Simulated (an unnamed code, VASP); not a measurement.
CdSb2O2 in VASP and in the unnamed code

File INCAR:

```
SYSTEM = CdSb2O2
PREC = Accurate ; ENCUT = 600
EDIFF = 1E-7 ; ISMEAR = 0
SIGMA = 0.1 ; LREAL = .False.
LASPH = .True. ; NELM = 60
ALGO = Normal ; ISIF = 3
LWAVE = .False. ; LCHARG = .False.
GGA = PE ; IBRION = 2
NSW = 100 ; EDIFFG = -0.01
```

KPOINTS

```
Automatic mesh
0
Gamma
  12 12 6
  0 0 0
```

POSCAR

```
CdSb2O2
1.0
    3.9138699758      0.0000000000      0.0000000000
   -1.9569349879      3.3895108262      0.0000000000
    0.0000000000      0.0000000000      7.6361473735
Cd Sb O
1 2 2
Direct
    0.0000000000      0.0000000000      0.0000000000
    0.6666666667      0.3333333333      0.3121761188
    0.3333333333      0.6666666667      0.6878238812
    0.6666666667      0.3333333333      0.5908326340
    0.3333333333      0.6666666667      0.4091673660
```

Input for the unnamed code:

```yaml
crystal:
  lattice:
    - [3.9138699758, 0.0, 0.0]
    - [-1.9569349879, 3.3895108262, 0.0]
    - [0.0, 0.0, 7.6361473735]
  atoms:
    - { symbol: Cd, position: [0.0, 0.0, 0.0] }
    - { symbol: Sb, position: [0.6666666667, 0.3333333333, 0.3121761188] }
    - { symbol: Sb, position: [0.3333333333, 0.6666666667, 0.6878238812] }
    - { symbol: O, position: [0.6666666667, 0.3333333333, 0.590832634] }
    - { symbol: O, position: [0.3333333333, 0.6666666667, 0.409167366] }
basis:
  ecutwfc: 420
kpoints:
  mp_grid: { grid: [12, 12, 6] }
hamiltonian:
  xc: pbe
scf:
  occupations: { method: gaussian, width: 0.1 }
output:
  forces: true
  stress: true
  eigenvalues: true
  write_density: true
  write_potential: true
  elf: true
  volumetric_format: npy
relax:
  adjacent_minimum: "off"
  f_tol: 0.01
  max_steps: 80
  cell: { stress_tol: 0.05 }
```

Change from the starting cell: species swapped into the EuMg2Bi2 type (P-3m1, No. 164).

Alike in both runs: task relaxation of cell and atoms; functional PBE; k mesh 12 × 12 × 6; occupations gaussian, width 0.1 eV; no spin polarisation.

|  | VASP | unnamed code |
| --- | --- | --- |
| version | VASP 6.6.1 | unnamed code |
| potentials or method | VASP PAW PBE potentials, release 64 (Cd, Sb, O) | scalar-relativistic, plane waves, PAW |
| plane-wave cutoff (eV) | 600 | 420 |
| valence electrons in the cell | 34 | 62 |

|  | VASP | unnamed code | unnamed code less VASP |
| --- | --- | --- | --- |
| gap on the k mesh at the Fermi level, each at its own relaxed structure (eV) | none | none | - |
| relaxed volume (Å³/atom) | 20.11 | 20.27 | +0.160 |
| relaxed length of the cell vector where the two differ most in proportion (Å) | 3.894 | 3.914 | +0.0208 |

A gap of «none» marks a metal or a gap that the smearing closes. VASP's potentials hold 34 valence electrons a cell and the unnamed code's 62, so a difference there can come from the potentials and not from the codes.

Neither program's run includes spin-orbit coupling.

How long it took:

- unnamed code: 93 s of wall time on 1 thread of an Arm Neoverse V1, started by `dft run input.yaml --threads 1 --pin off --max-ram 2560MiB --backend cpu --events-out ev --progress --plain --runs-dir out`.

Each run was timed once on a host shared with other jobs, which can slow it. The unnamed code's time covers its whole relaxation, of 4 steps. The unnamed code was a development build.
